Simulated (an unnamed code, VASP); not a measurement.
**Two plane-wave programs on Bi2S3**

```
Bi S
1.0
     2.04779    1.18229    9.15097
    -2.04779    1.18229    9.15097
     0.00000   -2.36458    9.15097
Bi S
2 3
Cartesian
  0.0000 0.0000 10.9823
  0.0000 0.0000 16.4706
  0.0000 0.0000 5.9309
  0.0000 0.0000 21.5220
  0.0000 0.0000 0.0000
```

Change from the starting cell: epitaxial_xy strain +2.0%.

Alike in both runs: task single point; functional PBE; k mesh 8 × 8 × 8; occupations fermi-dirac, width 0.02 eV; no spin polarisation.

|  | VASP | unnamed code |
| --- | --- | --- |
| version | VASP 6.6.1 | unnamed code |
| potentials or method | VASP PAW PBE potentials, release 64 (Bi_d, S) | plane waves, PAW |
| plane-wave cutoff (eV) | 520 | 420 |
| valence electrons in the cell | 48 | 48 |

```tsv
	VASP	unnamed code	unnamed code less VASP
pressure (GPa)	0.7	0.8	+0.08
traceless stress, the component that is largest in VASP (GPa)	1.16	1.15	-0.017
rms of the force components (eV/Å)	0.045	0.044	-0.0014
```

Atom by atom the forces differ by 0.002 eV/Å (rms over components). The functional is the same, so the differences come from potentials, cutoffs and numerics.

Spin-orbit coupling is off throughout.
